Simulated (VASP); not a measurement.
## MoS2: single point with PBE+D3(BJ)

The system is MoS2.

```
Mo S
1.0
     3.24380    0.00000    0.00000
    -1.62190    2.80921    0.00000
     0.00000    0.00000   11.87810
Mo S
2 4
Direct
  0.66667 0.33333 0.25014
  0.33333 0.66667 0.74986
  0.33333 0.66667 0.37960
  0.66667 0.33333 0.87931
  0.33333 0.66667 0.12069
  0.66667 0.33333 0.62040
```

```yaml
Program: VASP 6.6.1
Task: single point
Functional: PBE
Dispersion: D3(BJ)
Potentials_or_basis: VASP PAW PBE potentials, release 64 (Mo_sv, S)
Cutoff: 520 eV
k_mesh: 12 × 12 × 4
Occupations: gaussian, width 0.05 eV
Spin: no spin polarisation
Dipole_correction: no
Further_INCAR_settings: ALGO = Normal; EDIFF = 1e-07; NBANDS = 35
```

```yaml
Pressure: -5.3 GPa
Largest_force: 0.086 eV/Å
Band_gap_on_the_k_mesh: 0.50 eV (least direct gap 1.40 eV)
Dispersion_energy_per_atom: -0.419 eV
```

Forces on the atoms (eV/Å):
```
Mo   0.000  0.000 -0.001
Mo   0.000  0.000  0.001
S    0.000  0.000 -0.086
S    0.000  0.000 -0.083
S    0.000  0.000  0.083
S    0.000  0.000  0.086
```

Stress tensor (GPa, compression positive):
```
-7.90  0.00  0.00
 0.00 -7.90  0.00
 0.00  0.00 -0.23
```

Levels at points of the mesh, in eV from the valence-band top:
```csv
k point,band 22,band 23,band 24,band 25,band 26,band 27,band 28,band 29,band 30,band 31
"(0.00, 0.00, 0.00)",-2.53,-2.53,-1.10,-0.94,0.00,1.67,1.67,1.70,1.70,1.86
"(0.50, 0.00, 0.00)",-2.46,-2.23,-1.96,-1.66,-1.41,1.08,1.15,1.53,1.74,2.51
"(0.00, 0.00, 0.50)",-2.57,-2.50,-2.49,-0.20,-0.20,1.67,1.67,1.67,1.67,2.00
"(0.50, 0.00, 0.50)",-2.68,-2.10,-2.09,-1.51,-1.51,1.11,1.11,1.65,1.65,2.92
```

It took 4.5 min on 1 thread of Oxide Virtual Turin-like Processor, with other jobs on the host, peak memory 0.32 GiB.

Caveat: the stress differs along the axes, from -8 to -0 GPa. A k mesh can miss the band edges.
